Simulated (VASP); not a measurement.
# GaAs (F-43m) in VASP: single point with r2SCAN

Aim: the single point of GaAs with r2SCAN.

All numbers are computed with VASP 6.6.1; they aren't measurements. Logs are shortened: lines on timing, memory, paths and dates and some standing lists are left out, and cuts for length are marked.

## Step 1: The cell of the first run

The structure is cubic, space group F-43m (No. 216). The conventional cell has a = 5.659 Å, b = 5.659 Å, c = 5.659 Å, α = 90.00°, β = 90.00°, γ = 90.00°. Ga (site symmetry -43m) has 4 As at 2.45 Å within 3.2 Å. As (site symmetry -43m) has 4 Ga at 2.45 Å within 3.2 Å.

## Step 2: Single point, r2SCAN

File POSCAR:

```
GaAs
1.0
    0.0000000000      2.8296476632      2.8296476632
    2.8296476632      0.0000000000      2.8296476632
    2.8296476632      2.8296476632      0.0000000000
Ga As
1 1
Direct
    0.0000000000      0.0000000000      0.0000000000
    0.2500000000      0.2500000000      0.2500000000
```

File INCAR.step1:

```
SYSTEM = GaAs
PREC = Accurate ; ENCUT = 550
ISMEAR = 0 ; SIGMA = 0.02
LREAL = .False. ; LASPH = .True.
NELM = 120 ; NBANDS = 16
GGA = PE ; ALGO = Normal
EDIFF = 1E-5 ; LWAVE = .True.
LCHARG = .False. ; GGA_COMPAT = .False.
```

File INCAR.step2:

```
SYSTEM = GaAs
PREC = Accurate ; ENCUT = 550
EDIFF = 1E-6 ; ISMEAR = 0
SIGMA = 0.02 ; LREAL = .False.
LASPH = .True. ; NELM = 120
ALGO = Normal ; ISIF = 2
LWAVE = .False. ; LCHARG = .True.
METAGGA = R2SCAN ; LMIXTAU = .True.
LELF = .True. ; LVHAR = .True.
NBANDS = 16 ; ISTART = 1
GGA_COMPAT = .False.
```

File KPOINTS:

```
Automatic mesh
0
Gamma
  12 12 12
  0 0 0
```

Potentials or basis: VASP PAW PBE potentials, release 64 (Ga_d, As).

On the command line:

```bash
> cat potpaw_PBE.64/Ga_d/POTCAR potpaw_PBE.64/As/POTCAR > POTCAR
> cp INCAR.step1 INCAR
> mpirun -np 1 vasp_std > vasp.out
> cp INCAR.step2 INCAR
> mpirun -np 1 vasp_std > vasp.out
```

OUTCAR:

```text
SYSTEM = GaAs
   PREC = Accurate
   ENCUT = 550
   EDIFF = 1E-6
   ISMEAR = 0
   LREAL = .False.
   LASPH = .True.
   NELM = 120
   ISIF = 2
   METAGGA = R2SCAN
   ISTART = 1

 ion  position               nearest neighbor table
   1  0.000  0.000  0.000-   2 2.45   2 2.45   2 2.45   2 2.45
   2  0.250  0.250  0.250-   1 2.45   1 2.45   1 2.45   1 2.45

  LATTYP: Found a face centered cubic cell.
 ALAT       =     5.6592953264

  Lattice vectors:

 A1 = (   0.0000000000,   2.8296476632,   2.8296476632)
 A2 = (   2.8296476632,   0.0000000000,   2.8296476632)
 A3 = (   2.8296476632,   2.8296476632,   0.0000000000)

Analysis of symmetry for initial positions (statically):
=====================================================================
 Subroutine PRICEL returns:
 Original cell was already a primitive cell.

 Routine SETGRP: Setting up the symmetry group for a
 face centered cubic supercell.

 Subroutine GETGRP returns: Found 24 space group operations
 (whereof 24 operations were pure point group operations)
 out of a pool of 48 trial point group operations.

The static configuration has the point symmetry T_d .

Analysis of symmetry for dynamics (positions and initial velocities):
=====================================================================
 Subroutine PRICEL returns:
 Original cell was already a primitive cell.

 Routine SETGRP: Setting up the symmetry group for a
 face centered cubic supercell.

 Subroutine GETGRP returns: Found 24 space group operations
 (whereof 24 operations were pure point group operations)
 out of a pool of 48 trial point group operations.

The dynamic configuration has the point symmetry T_d .

 Subroutine INISYM returns: Found 24 space group operations
 (whereof 24 operations are pure point group operations),
 and found     1 'primitive' translations

----------------------------------------------------------------------------------------

                                     Primitive cell

  volume of cell :      45.3134

  direct lattice vectors                    reciprocal lattice vectors
     0.000000000  2.829647663  2.829647663    -0.176700445  0.176700445  0.176700445
     2.829647663  0.000000000  2.829647663     0.176700445 -0.176700445  0.176700445
     2.829647663  2.829647663  0.000000000     0.176700445  0.176700445 -0.176700445

  length of vectors
     4.001726102  4.001726102  4.001726102     0.306054148  0.306054148  0.306054148

  position of ions in fractional coordinates (direct lattice)
     0.000000000  0.000000000  0.000000000
     0.250000000  0.250000000  0.250000000

  ion indices of the primitive-cell ions
   primitive index   ion index
                 1           1
                 2           2

----------------------------------------------------------------------------------------

 KPOINTS: Automatic mesh

Automatic generation of k-mesh.
 Grid dimensions read from file:
 generate k-points for:   12   12   12

 Generating k-lattice:

  Cartesian coordinates                     Fractional coordinates (reciprocal lattice)
    -0.014725037  0.014725037  0.014725037     0.083333333  0.000000000  0.000000000
     0.014725037 -0.014725037  0.014725037     0.000000000  0.083333333  0.000000000
     0.014725037  0.014725037 -0.014725037     0.000000000  0.000000000  0.083333333

  Length of vectors
     0.025504512  0.025504512  0.025504512

  Shift w.r.t. Gamma in fractional coordinates (k-lattice)
     0.000000000  0.000000000  0.000000000

 Subroutine IBZKPT returns following result:
 ===========================================

 Found     72 irreducible k-points:

 Following reciprocal coordinates:
            Coordinates               Weight
  0.000000  0.000000  0.000000      1.000000
  0.083333  0.000000  0.000000      8.000000
  0.166667  0.000000  0.000000      8.000000
  0.250000  0.000000  0.000000      8.000000
  0.333333  0.000000  0.000000      8.000000
  0.416667  0.000000  0.000000      8.000000
[... 16 lines left out ...]
  0.500000  0.166667  0.000000     24.000000
 -0.416667  0.166667  0.000000     24.000000
 [... further k-points ...]
   k-points           NKPTS =     72   k-points in BZ     NKDIM =     72   number of bands    NBANDS=     16
   number of dos      NEDOS =    301   number of ions     NIONS =      2
   total plane-waves  NPLWV =  32768
   dimension x,y,z NGX =    32 NGY =   32 NGZ =   32
   dimension x,y,z NGXF=    64 NGYF=   64 NGZF=   64
   ions per type =               1   1
   NGX,Y,Z   is equivalent  to a cutoff of  13.29, 13.29, 13.29 a.u.
   NGXF,Y,Z  is equivalent  to a cutoff of  26.59, 26.59, 26.59 a.u.
 SYSTEM =  GaAs
   PREC   = accura    normal or accurate (medium, high low for compatibility)
   ISTART =      1    job   : 0-new  1-cont  2-samecut
   ICHARG =      0    charge: 1-file 2-atom 10-const
   ISPIN  =      1    spin polarized calculation?
   LNONCOLLINEAR =      F non collinear calculations
   LSORBIT =      F    spin-orbit coupling
   LASPH  =      T    aspherical Exc in radial PAW
   ENCUT  =  550.0 eV  40.42 Ry    6.36 a.u.   7.65  7.65  7.65*2*pi/ulx,y,z
   NELM   =    120;   NELMIN=  2; NELMDL=  0     # of ELM steps
   EDIFF  = 0.1E-05   stopping-criterion for ELM
   LREAL  =      F    real-space projection
   EDIFFG = 0.1E-04   stopping-criterion for IOM
   NSW    =      0    number of steps for IOM
   IBRION =     -1    ionic relax: 0-MD 1-quasi-New 2-CG
   NFREE  =      0    steps in history (QN), initial steepest desc. (CG)
   ISIF   =      2    stress and relaxation
   ISYM   =      2    0-nonsym 1-usesym 2-fastsym
   POTIM  = 0.5000    time-step for ionic-motion
   TEBEG  =    0.0;   TEEND  =   0.0 temperature during run
   PSTRESS=    0.0 pullay stress
   NELECT =      18.0000    total number of electrons
   NUPDOWN=      -1.0000    fix difference up-down
   EMIN   =  10.00;   EMAX   =-10.00  energy-range for DOS
   EFERMI =   0.00;   METHOD = LEGACY
   ISMEAR =     0;   SIGMA  =   0.02  broadening in eV -4-tet -1-fermi 0-gaus
   EFERMI_NEDOS =   21; number of points for ismear=-14 and -15
   IALGO  =     38    algorithm
   IMIX   =      4    mixing-type and parameters
     AMIX     =   0.40;   BMIX     =  1.00
     AMIX_MAG =   1.60;   BMIX_MAG =  1.00
  volume/ion in A,a.u.               =      22.66       152.90
  Fermi-wavevector in a.u.,A,eV,Ry     =   1.203437  2.274166 19.704777  1.448260
  Thomas-Fermi vector in A             =   2.339190
   LORBIT       =      0    0 simple, 1 ext, 2 COOP (PROOUT), +10 PAW based schemes
   METAGGA = R2SCAN    functional components
   LHFCALC =     F    Hartree Fock is set to
   AEXX    =    0.0000 exact exchange contribution
   IVDW    =     0    specifies the selected vdW correction
   LEPSILON=     F    determine dielectric tensor
   LRPA    =     F    only Hartree local field effects (RPA)
 non-spin polarized calculation
 Gauss-broadening in eV      SIGMA  =   0.02
  energy-cutoff  :      550.00
  volume of cell :       45.31
 maximum number of plane-waves:      1363
   NGX = 15   NGY = 15   NGZ = 15

 number of electron      18.0000011 magnetization

 Free energy of the ion-electron system (eV)
  ---------------------------------------------------
  ext. energy  EPLUGINS =         0.00000000
  ---------------------------------------------------
  free energy    TOTEN  =       -27.05648001 eV

  energy without entropy =      -27.05648001  energy(sigma->0) =      -27.05648001

 E-fermi :   3.7398     XC(G=0): -10.2417

 val. band max:        3.6497382336   @ k =   0.0000   0.0000   0.0000
 cond. band min:       4.6223529165   @ k =   0.0000   0.0000   0.0000
 fundamental gap:      0.9726146829
 Fermi energy:         3.7398162965

 k-point     1 :       0.0000    0.0000    0.0000
  band No.  band energies     occupation
      1     -11.5786      2.00000
      2     -11.5786      2.00000
      3     -11.5786      2.00000
      4     -11.4895      2.00000
      5     -11.4895      2.00000
      6      -9.5388      2.00000
[... 8 lines left out ...]
     15      14.2748      0.00000
     16      14.2748      0.00000

 k-point     2 :       0.0833    0.0000    0.0000
  band No.  band energies     occupation
      1     -11.5857      2.00000
      2     -11.5769      2.00000
      3     -11.5769      2.00000
      4     -11.4896      2.00000
      5     -11.4896      2.00000
      6      -9.4528      2.00000
[... 8 lines left out ...]
     15      13.7606      0.00000
     16      13.7606      0.00000

 k-point     3 :       0.1667    0.0000    0.0000
  band No.  band energies     occupation
      1     -11.6039      2.00000
      2     -11.5723      2.00000
      3     -11.5723      2.00000
      4     -11.4897      2.00000
      5     -11.4897      2.00000
      6      -9.2026      2.00000
[... 8 lines left out ...]
     15      13.2110      0.00000
     16      13.2472      0.00000

 k-point     4 :       0.2500    0.0000    0.0000
  band No.  band energies     occupation
      1     -11.6265      2.00000
      2     -11.5665      2.00000
      3     -11.5665      2.00000
      4     -11.4892      2.00000
      5     -11.4892      2.00000
      6      -8.8134      2.00000
[... 8 lines left out ...]
     15      13.2010      0.00000
     16      13.2473      0.00000

 k-point     5 :       0.3333    0.0000    0.0000
  band No.  band energies     occupation
      1     -11.6470      2.00000
      2     -11.5616      2.00000
      3     -11.5616      2.00000
      4     -11.4879      2.00000
      5     -11.4879      2.00000
      6      -8.3385      2.00000
[... 8 lines left out ...]
     15      13.8722      0.00000
     16      13.8722      0.00000

 k-point     6 :       0.4167    0.0000    0.0000
  band No.  band energies     occupation
      1     -11.6611      2.00000
      2     -11.5585      2.00000
      3     -11.5585      2.00000
      4     -11.4864      2.00000
      5     -11.4864      2.00000
      6      -7.8944      2.00000
[... 8 lines left out ...]
     15      15.0776      0.00000
     16      15.0776      0.00000

 k-point     7 :       0.5000    0.0000    0.0000
  band No.  band energies     occupation
      1     -11.6661      2.00000
      2     -11.5575      2.00000
      3     -11.5575      2.00000
      4     -11.4857      2.00000
      5     -11.4857      2.00000
      6      -7.6967      2.00000
[... 8 lines left out ...]
     15      16.1999      0.00000
     16      16.1999      0.00000

 k-point     8 :       0.0833    0.0833    0.0000
  band No.  band energies     occupation
      1     -11.5898      2.00000
      2     -11.5753      2.00000
      3     -11.5753      2.00000
      4     -11.4908      2.00000
      5     -11.4886      2.00000
      6      -9.4242      2.00000
[... 8 lines left out ...]
     15      13.0268      0.00000
     16      14.3923      0.00000

 k-point     9 :       0.1667    0.0833    0.0000
  band No.  band energies     occupation
      1     -11.6045      2.00000
      2     -11.5715      2.00000
      3     -11.5707      2.00000
      4     -11.4921      2.00000
      5     -11.4878      2.00000
      6      -9.2287      2.00000
[... 8 lines left out ...]
     15      13.3765      0.00000
     16      14.1148      0.00000
[... 172 lines left out ...]
 k-point    19 :       0.1667    0.1667    0.0000
  band No.  band energies     occupation
      1     -11.6170      2.00000
      2     -11.5660      2.00000
      3     -11.5660      2.00000
      4     -11.4950      2.00000
      5     -11.4861      2.00000
      6      -9.0907      2.00000
[... 8 lines left out ...]
     15      13.9778      0.00000
     16      14.7439      0.00000

 k-point    20 :       0.2500    0.1667    0.0000
  band No.  band energies     occupation
      1     -11.6338      2.00000
      2     -11.5607      2.00000
      3     -11.5598      2.00000
      4     -11.4973      2.00000
      5     -11.4847      2.00000
      6      -8.8006      2.00000
[... 8 lines left out ...]
     15      14.7927      0.00000
     16      14.8633      0.00000

 k-point    21 :       0.3333    0.1667    0.0000
  band No.  band energies     occupation
      1     -11.6505      2.00000
      2     -11.5566      2.00000
      3     -11.5541      2.00000
      4     -11.4980      2.00000
      5     -11.4835      2.00000
      6      -8.3900      2.00000
[... 8 lines left out ...]
     15      15.0899      0.00000
     16      15.1537      0.00000

 k-point    22 :       0.4167    0.1667    0.0000
  band No.  band energies     occupation
      1     -11.6637      2.00000
      2     -11.5540      2.00000
      3     -11.5503      2.00000
      4     -11.4965      2.00000
      5     -11.4831      2.00000
      6      -7.9276      2.00000
[... 8 lines left out ...]
     15      15.2755      0.00000
     16      16.0751      0.00000

 k-point    23 :       0.5000    0.1667    0.0000
  band No.  band energies     occupation
      1     -11.6710      2.00000
      2     -11.5528      2.00000
      3     -11.5490      2.00000
      4     -11.4935      2.00000
      5     -11.4841      2.00000
      6      -7.5596      2.00000
[... 8 lines left out ...]
     15      15.9611      0.00000
     16      16.2066      0.00000

 k-point    24 :      -0.4167    0.1667    0.0000
  band No.  band energies     occupation
      1     -11.6711      2.00000
      2     -11.5529      2.00000
      3     -11.5500      2.00000
      4     -11.4905      2.00000
      5     -11.4867      2.00000
      6      -7.5001      2.00000
[... 8 lines left out ...]
     15      14.6164      0.00000
     16      15.4773      0.00000

 [... further k-points ...]
[... 5 lines left out ...]
  --------------------------------------------------------------------------------------
  -------------------------------------------------------------------------------------
  Total        0.1156698      0.1156698      0.1156698      0.0000000     -0.0000000      0.0000000
  in kB        4.0898149      4.0898149      4.0898149      0.0000000     -0.0000000      0.0000000
  external PRESSURE =       4.0898149 kB  Pullay stress =       0.0000000 kB

 VOLUME and BASIS-vectors are now :
 -----------------------------------------------------------------------------
  energy-cutoff  :      550.00
  volume of cell :       45.31
      direct lattice vectors                 reciprocal lattice vectors
     0.000000000  2.829647663  2.829647663    -0.176700445  0.176700445  0.176700445
     2.829647663  0.000000000  2.829647663     0.176700445 -0.176700445  0.176700445
     2.829647663  2.829647663  0.000000000     0.176700445  0.176700445 -0.176700445

 POSITION                                       TOTAL-FORCE (eV/Angst)
 -----------------------------------------------------------------------------------
      0.00000      0.00000      0.00000        -0.000000      0.000000      0.000000
      1.41482      1.41482      1.41482         0.000000     -0.000000     -0.000000
 -----------------------------------------------------------------------------------
    total drift:                               -0.000001     -0.000001     -0.000000

  FREE ENERGIE OF THE ION-ELECTRON SYSTEM (eV)
  ---------------------------------------------------
  free  energy   TOTEN  =       -27.0564800105 eV

  energy  without entropy=      -27.0564800105  energy(sigma->0) =      -27.05648001
```

Run time: 2.1 min. Hardware: 1 thread of Intel Xeon (Emerald Rapids), shared host; peak memory 0.22 GiB.

Results:

```yaml
Free_energy: -27.0565 eV
Pressure: 0.4 GPa
Band_gap_on_the_k_mesh: 0.97 eV
```

Caveat: the PAW data sets were made with another functional, which shifts forces and pressure a little. A k mesh can miss the band edges.
